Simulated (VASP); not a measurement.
A run of VASP 6.6.1:

The input INCAR:

```
PREC = Accurate
ENCUT = 520
EDIFF = 1E-6
ISMEAR = 0
SIGMA = 0.1
LREAL = F
LASPH = T
NELM = 60
ALGO = Normal
ISIF = 2
LWAVE = F
LCHARG = T
GGA = PE
LELF = T
LVHAR = T
NBANDS = 38
```

File KPOINTS:

```
Automatic mesh
0
Gamma
  4 4 2
```

Contents of POSCAR:

```
In2SnTe3
1.0
    4.3780653000      0.0000000000      0.0000000000
    0.0000000000      4.3780653000      0.0000000000
    0.0000000000      0.0000000000      9.6452888900
In Sn Te
2 1 3
Direct
    0.0000000000      0.5000000000      0.7315000300
    0.5000000000      0.0000000000      0.2684999700
    0.0000000000      0.0000000000      0.0000000000
    0.0000000000      0.5000000000      0.3835000100
    0.5000000000      0.0000000000      0.6164999900
    0.5000000000      0.5000000000      0.0000000000
```

Potentials or basis: VASP PAW PBE potentials, release 64 (In_d, Sn_d, Te).

Run with:

```sh
$ cat potpaw_PBE.64/In_d/POTCAR potpaw_PBE.64/Sn_d/POTCAR potpaw_PBE.64/Te/POTCAR > POTCAR
$ mpirun -np 1 vasp_std > vasp.out
```

Hardware: 1 thread of Intel(R) Xeon(R) 6975P-C (Granite Rapids) (shared host).

Problem. How long does it take, and how much memory?

Solution. Wall time 40 s on 1 thread of Intel(R) Xeon(R) 6975P-C (Granite Rapids), with other jobs on the host, peak memory 0.32 GiB. Counts: scf iterations 14, k points 12.
